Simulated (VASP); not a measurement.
# Hf2Si (I4/mcm) in VASP: further runs

The runs below take Hf2Si through single point, with PBEsol.

Everything below comes from runs of VASP 6.6.1. Logs are shortened: lines on timing, memory, paths and dates and some standing lists are left out, and cuts for length are marked.

## Step 1: The cell of the first run

Symmetry: I4/mcm, No. 140, tetragonal system. Conventional cell: a = 6.551 Å, b = 6.551 Å, c = 5.166 Å, α = 90.00°, β = 90.00°, γ = 90.00°. Within 3.7 Å of Hf (site symmetry m2m) lie 4 Si at 2.79 Å and 11 Hf at 2.90 to 3.50 Å. Si (site symmetry 422) has 2 Si at 2.58 Å and 8 Hf at 2.79 Å within 3.4 Å.

## Step 2: Single point, PBEsol

The input, INCAR:

```
SYSTEM = Hf2Si
PREC = Accurate ; ENCUT = 520
EDIFF = 1E-6 ; ISMEAR = -1
SIGMA = 0.01 ; LREAL = .FALSE.
LASPH = .TRUE. ; NELM = 80
ALGO = Fast ; ISIF = 2
LWAVE = .FALSE. ; LCHARG = .FALSE.
GGA = PS ; NBANDS = 33
```

The input, KPOINTS:

```
Automatic mesh
0
G
  10 10 10
  0 0 0
```

The input, POSCAR:

```
Hf2Si
1.0
   -3.2753522240      3.2753522240      2.5828233930
    3.2753522240     -3.2753522240      2.5828233930
    3.2753522240      3.2753522240     -2.5828233930
Hf Si
4 2
Direct
    0.8435136200      0.6564863800      0.5000000000
    0.3435136200      0.8435136200      0.1870272400
    0.1564863800      0.3435136200      0.5000000000
    0.6564863800      0.1564863800      0.8129727600
    0.7500000000      0.7500000000      0.0000000000
    0.2500000000      0.2500000000      0.0000000000
```

Potentials or basis: VASP PAW PBE potentials, release 64 (Hf_pv, Si).

The run is started by

```sh
$ cat potpaw_PBE.64/Hf_pv/POTCAR potpaw_PBE.64/Si/POTCAR > POTCAR
$ mpirun -np 1 vasp_std > vasp.out
```

OUTCAR:

```text
SYSTEM = Hf2Si
   PREC = Accurate
   ENCUT = 520
   EDIFF = 1E-6
   ISMEAR = -1
   LREAL = .FALSE.
   LASPH = .TRUE.
   NELM = 80
   ISIF = 2
   GGA = PS

 ion  position               nearest neighbor table
   1  0.844  0.656  0.500-   6 2.79   5 2.79   5 2.79   6 2.79   3 2.90   3 3.11   3 3.11   4 3.30
                             2 3.30   4 3.30   2 3.30   4 3.50   2 3.50   2 3.50   4 3.50
   2  0.344  0.844  0.187-   5 2.79   6 2.79   6 2.79   5 2.79   4 2.90   4 3.11   4 3.11   1 3.30
                             3 3.30   3 3.30   1 3.30   1 3.50   3 3.50   1 3.50   3 3.50
   3  0.156  0.344  0.500-   5 2.79   6 2.79   6 2.79   5 2.79   1 2.90   1 3.11   1 3.11   4 3.30
                             2 3.30   4 3.30   2 3.30   4 3.50   2 3.50   4 3.50   2 3.50
   4  0.656  0.156  0.813-   5 2.79   6 2.79   6 2.79   5 2.79   2 2.90   2 3.11   2 3.11   1 3.30
                             3 3.30   3 3.30   1 3.30   1 3.50   3 3.50   1 3.50   3 3.50
   5  0.750  0.750  0.000-   6 2.58   6 2.58   2 2.79   4 2.79   4 2.79   2 2.79   1 2.79   1 2.79
                             3 2.79   3 2.79
   6  0.250  0.250  0.000-   5 2.58   5 2.58   2 2.79   4 2.79   4 2.79   2 2.79   3 2.79   1 2.79
                             1 2.79   3 2.79

  LATTYP: Found a body centered tetragonal cell.
 ALAT       =     6.5507044480
 C/A-ratio  =     0.7885635548

  Lattice vectors:

 A1 = (  -3.2753522240,   3.2753522240,   2.5828233930)
 A2 = (   3.2753522240,  -3.2753522240,   2.5828233930)
 A3 = (   3.2753522240,   3.2753522240,  -2.5828233930)

Analysis of symmetry for initial positions (statically):
=====================================================================
 Subroutine PRICEL returns:
 Original cell was already a primitive cell.

 Routine SETGRP: Setting up the symmetry group for a
 body centered tetragonal supercell.

 Subroutine GETGRP returns: Found 16 space group operations
 (whereof  8 operations were pure point group operations)
 out of a pool of 16 trial point group operations.

The static configuration has the point symmetry C_4h.
 The point group associated with its full space group is D_4h.

Analysis of symmetry for dynamics (positions and initial velocities):
=====================================================================
 Subroutine PRICEL returns:
 Original cell was already a primitive cell.

 Routine SETGRP: Setting up the symmetry group for a
 body centered tetragonal supercell.

 Subroutine GETGRP returns: Found 16 space group operations
 (whereof  8 operations were pure point group operations)
 out of a pool of 16 trial point group operations.

The dynamic configuration has the point symmetry C_4h.
 The point group associated with its full space group is D_4h.

 Subroutine INISYM returns: Found 16 space group operations
 (whereof  8 operations are pure point group operations),
 and found     1 'primitive' translations

----------------------------------------------------------------------------------------

                                     Primitive cell

  volume of cell :     110.8334

  direct lattice vectors                    reciprocal lattice vectors
    -3.275352224  3.275352224  2.582823393     0.000000000  0.152655338  0.193586600
     3.275352224 -3.275352224  2.582823393     0.152655338  0.000000000  0.193586600
     3.275352224  3.275352224 -2.582823393     0.152655338  0.152655338  0.000000000

  length of vectors
     5.303474433  5.303474433  5.303474433     0.246534833  0.246534833  0.215887249

  position of ions in fractional coordinates (direct lattice)
     0.843513620  0.656486380  0.500000000
     0.343513620  0.843513620  0.187027240
     0.156486380  0.343513620  0.500000000
     0.656486380  0.156486380  0.812972760
     0.750000000  0.750000000  0.000000000
     0.250000000  0.250000000  0.000000000

  ion indices of the primitive-cell ions
   primitive index   ion index
                 1           1
                 2           2
                 3           3
                 4           4
                 5           5
                 6           6

----------------------------------------------------------------------------------------

 KPOINTS: Automatic mesh

Automatic generation of k-mesh.
 Grid dimensions read from file:
 generate k-points for:   10   10   10

 Generating k-lattice:

  Cartesian coordinates                     Fractional coordinates (reciprocal lattice)
     0.000000000  0.015265534  0.019358660     0.100000000 -0.000000000  0.000000000
     0.015265534  0.000000000  0.019358660    -0.000000000  0.100000000  0.000000000
     0.015265534  0.015265534  0.000000000     0.000000000  0.000000000  0.100000000

  Length of vectors
     0.024653483  0.024653483  0.021588725

  Shift w.r.t. Gamma in fractional coordinates (k-lattice)
     0.000000000  0.000000000  0.000000000

 Subroutine IBZKPT returns following result:
 ===========================================

 Found    102 irreducible k-points:

 Following reciprocal coordinates:
            Coordinates               Weight
  0.000000  0.000000  0.000000      1.000000
  0.100000  0.000000 -0.000000      8.000000
  0.200000  0.000000 -0.000000      8.000000
  0.300000  0.000000 -0.000000      8.000000
  0.400000  0.000000 -0.000000      8.000000
  0.500000  0.000000 -0.000000      4.000000
[... 16 lines left out ...]
  0.300000  0.300000 -0.000000      8.000000
  0.400000  0.300000 -0.000000     16.000000
 [... further k-points ...]
   k-points           NKPTS =    102   k-points in BZ     NKDIM =    102   number of bands    NBANDS=     33
   number of dos      NEDOS =    301   number of ions     NIONS =      6
   total plane-waves  NPLWV =  64000
   dimension x,y,z NGX =    40 NGY =   40 NGZ =   40
   dimension x,y,z NGXF=    80 NGYF=   80 NGZF=   80
   ions per type =               4   2
   NGX,Y,Z   is equivalent  to a cutoff of  12.54, 12.54, 12.54 a.u.
   NGXF,Y,Z  is equivalent  to a cutoff of  25.08, 25.08, 25.08 a.u.
 SYSTEM =  Hf2Si
   PREC   = accura    normal or accurate (medium, high low for compatibility)
   ISTART =      0    job   : 0-new  1-cont  2-samecut
   ICHARG =      2    charge: 1-file 2-atom 10-const
   ISPIN  =      1    spin polarized calculation?
   LNONCOLLINEAR =      F non collinear calculations
   LSORBIT =      F    spin-orbit coupling
   LASPH  =      T    aspherical Exc in radial PAW
   ENCUT  =  520.0 eV  38.22 Ry    6.18 a.u.   9.86  9.86  9.86*2*pi/ulx,y,z
   NELM   =     80;   NELMIN=  2; NELMDL= -5     # of ELM steps
   EDIFF  = 0.1E-05   stopping-criterion for ELM
   LREAL  =      F    real-space projection
   EDIFFG = 0.1E-04   stopping-criterion for IOM
   NSW    =      0    number of steps for IOM
   IBRION =     -1    ionic relax: 0-MD 1-quasi-New 2-CG
   NFREE  =      0    steps in history (QN), initial steepest desc. (CG)
   ISIF   =      2    stress and relaxation
   ISYM   =      2    0-nonsym 1-usesym 2-fastsym
   POTIM  = 0.5000    time-step for ionic-motion
   TEBEG  =    0.0;   TEEND  =   0.0 temperature during run
   PSTRESS=    0.0 pullay stress
   NELECT =      48.0000    total number of electrons
   NUPDOWN=      -1.0000    fix difference up-down
   EMIN   =  10.00;   EMAX   =-10.00  energy-range for DOS
   EFERMI =   0.00;   METHOD = LEGACY
   ISMEAR =    -1;   SIGMA  =   0.01  broadening in eV -4-tet -1-fermi 0-gaus
   EFERMI_NEDOS =   21; number of points for ismear=-14 and -15
   IALGO  =     68    algorithm
   IMIX   =      4    mixing-type and parameters
     AMIX     =   0.40;   BMIX     =  1.00
     AMIX_MAG =   1.60;   BMIX_MAG =  1.00
  volume/ion in A,a.u.               =      18.47       124.66
  Fermi-wavevector in a.u.,A,eV,Ry     =   1.238602  2.340618 20.873162  1.534134
  Thomas-Fermi vector in A             =   2.373120
   LORBIT       =      0    0 simple, 1 ext, 2 COOP (PROOUT), +10 PAW based schemes
   GGA     = PS    functional components
   LHFCALC =     F    Hartree Fock is set to
   AEXX    =    0.0000 exact exchange contribution
   IVDW    =     0    specifies the selected vdW correction
   LEPSILON=     F    determine dielectric tensor
   LRPA    =     F    only Hartree local field effects (RPA)
 non-spin polarized calculation
 RMM-DIIS sequential band-by-band and
  energy-cutoff  :      520.00
  volume of cell :      110.83
 maximum number of plane-waves:      3018
   NGX = 19   NGY = 19   NGZ = 19

 number of electron      48.0000004 magnetization

 Free energy of the ion-electron system (eV)
  ---------------------------------------------------
  ext. energy  EPLUGINS =         0.00000000
  ---------------------------------------------------
  free energy    TOTEN  =       -58.28171872 eV

  energy without entropy =      -58.28074516  energy(sigma->0) =      -58.28123194

 E-fermi :   5.9757     XC(G=0): -11.6493

 val. band max:        5.9696862429   @ k =   0.2000   0.2000   0.2000
 cond. band min:       5.9835293791   @ k =   0.5000   0.5000   0.5000
 fundamental gap:      0.0138431362
 Fermi energy:         5.9756829383

 k-point     1 :       0.0000    0.0000    0.0000
  band No.  band energies     occupation
      1     -24.2912      2.00000
      2     -24.2835      2.00000
      3     -24.1686      2.00000
      4     -24.1686      2.00000
      5     -24.1334      2.00000
      6     -24.1334      2.00000
[... 25 lines left out ...]
     32       9.4266      0.00000
     33      10.2044      0.00000

 k-point     2 :       0.1000    0.0000   -0.0000
  band No.  band energies     occupation
      1     -24.3055      2.00000
      2     -24.2839      2.00000
      3     -24.1941      2.00000
      4     -24.1871      2.00000
      5     -24.1078      2.00000
      6     -24.0998      2.00000
[... 25 lines left out ...]
     32       9.8035      0.00000
     33      10.3756      0.00000

 k-point     3 :       0.2000    0.0000   -0.0000
  band No.  band energies     occupation
      1     -24.3333      2.00000
      2     -24.2994      2.00000
      3     -24.2196      2.00000
      4     -24.1779      2.00000
      5     -24.0709      2.00000
      6     -24.0600      2.00000
[... 25 lines left out ...]
     32      10.3365      0.00000
     33      10.6997      0.00000

 k-point     4 :       0.3000    0.0000   -0.0000
  band No.  band energies     occupation
      1     -24.3549      2.00000
      2     -24.3260      2.00000
      3     -24.2219      2.00000
      4     -24.1437      2.00000
      5     -24.0616      2.00000
      6     -24.0417      2.00000
[... 25 lines left out ...]
     32      10.0237      0.00000
     33      10.7489      0.00000

 k-point     5 :       0.4000    0.0000   -0.0000
  band No.  band energies     occupation
      1     -24.3639      2.00000
      2     -24.3482      2.00000
      3     -24.1946      2.00000
      4     -24.1238      2.00000
      5     -24.0663      2.00000
      6     -24.0324      2.00000
[... 604 lines left out ...]
 k-point    22 :      -0.2000    0.2000    0.0000
  band No.  band energies     occupation
      1     -24.3005      2.00000
      2     -24.2692      2.00000
      3     -24.1909      2.00000
      4     -24.1657      2.00000
      5     -24.1339      2.00000
      6     -24.1292      2.00000
[... 25 lines left out ...]
     32      10.1155      0.00000
     33      10.9115      0.00000

 k-point    23 :       0.3000    0.3000   -0.0000
  band No.  band energies     occupation
      1     -24.3834      2.00000
      2     -24.2645      2.00000
      3     -24.2064      2.00000
      4     -24.1731      2.00000
      5     -24.1042      2.00000
      6     -24.0369      2.00000
[... 25 lines left out ...]
     32       9.9405      0.00000
     33      10.2712      0.00000

 k-point    24 :       0.4000    0.3000   -0.0000
  band No.  band energies     occupation
      1     -24.3715      2.00000
      2     -24.2406      2.00000
      3     -24.2143      2.00000
      4     -24.1798      2.00000
      5     -24.1028      2.00000
      6     -24.0617      2.00000
[... 25 lines left out ...]
     32      10.2353      0.00000
     33      10.3713      0.00000

 [... further k-points ...]

------------------------ aborting loop because EDIFF is reached ----------------------------------------

  FORCE on cell =-STRESS in cart. coord.  units (eV):
  Direction    XX          YY          ZZ          XY          YZ          ZX
  --------------------------------------------------------------------------------------
  -------------------------------------------------------------------------------------
  Total       -1.8666704     -1.8666704     -1.6733761      0.0000000     -0.0000000     -0.0000000
  in kB      -26.9840731    -26.9840731    -24.1898642      0.0000000     -0.0000000     -0.0000000
  external PRESSURE =     -26.0526702 kB  Pullay stress =       0.0000000 kB

 VOLUME and BASIS-vectors are now :
 -----------------------------------------------------------------------------
  energy-cutoff  :      520.00
  volume of cell :      110.83
      direct lattice vectors                 reciprocal lattice vectors
    -3.275352224  3.275352224  2.582823393     0.000000000  0.152655338  0.193586600
     3.275352224 -3.275352224  2.582823393     0.152655338  0.000000000  0.193586600
     3.275352224  3.275352224 -2.582823393     0.152655338  0.152655338  0.000000000

 POSITION                                       TOTAL-FORCE (eV/Angst)
 -----------------------------------------------------------------------------------
      1.02510      2.25026      2.58282         0.026467     -0.026467      0.000000
      2.25026     -1.02510      2.58282        -0.026467     -0.026467      0.000000
      2.25026      1.02510      0.00000        -0.026467      0.026467      0.000000
      1.02510      4.30045     -0.00000         0.026467      0.026467     -0.000000
      0.00000      0.00000      3.87424        -0.000000      0.000000      0.000000
      0.00000      0.00000      1.29141        -0.000000      0.000000      0.000000
 -----------------------------------------------------------------------------------
    total drift:                               -0.000000      0.000000     -0.000000

  FREE ENERGIE OF THE ION-ELECTRON SYSTEM (eV)
  ---------------------------------------------------
  free  energy   TOTEN  =       -58.2817187244 eV

  energy  without entropy=      -58.2807451625  energy(sigma->0) =      -58.28123194
```

It took 14 min on 1 thread of Intel Xeon 8259CL, shared host; peak memory 0.45 GiB.

Results:

```yaml
Free_energy: -58.2817 eV
Pressure: -2.6 GPa
Largest_force: 0.037 eV/Å
Band_gap_on_the_k_mesh: zero (bands 24 and 25 overlap by 0.79 eV)
```

Forces on the atoms (eV/Å):
```
Hf   0.026 -0.026  0.000
Hf  -0.026 -0.026  0.000
Hf  -0.026  0.026  0.000
Hf   0.026  0.026  0.000
Si   0.000  0.000  0.000
Si   0.000  0.000  0.000
```

Stress tensor (GPa, compression positive):
```
-2.70  0.00  0.00
 0.00 -2.70  0.00
 0.00  0.00 -2.42
```

Levels at points of the mesh, in eV from the Fermi level:
| k point | band 21 | band 22 | band 23 | band 24 | band 25 | band 26 | band 27 | band 28 |
| --- | --- | --- | --- | --- | --- | --- | --- | --- |
| (0.00, 0.00, 0.00) | -1.27 | -1.27 | -0.99 | -0.91 | 2.02 | 2.06 | 2.08 | 2.53 |
| (0.50, 0.00, 0.00) | -0.73 | -0.73 | -0.52 | -0.52 | 0.19 | 0.19 | 1.97 | 1.97 |
| (0.50, 0.50, 0.00) | -1.44 | -1.08 | -0.65 | -0.44 | 1.30 | 1.34 | 1.66 | 2.13 |
| (0.50, 0.50, 0.50) | -0.89 | -0.45 | 0.01 | 0.32 | 0.36 | 0.36 | 1.33 | 1.42 |

Caveat: the PAW data sets were made with another functional, which shifts forces and pressure a little; spin-orbit coupling is left out, which moves the levels of the heavy elements.

[end of part 1 of 2]

The gap in the log of VASP goes by the Fermi energy; the results here count the filled bands.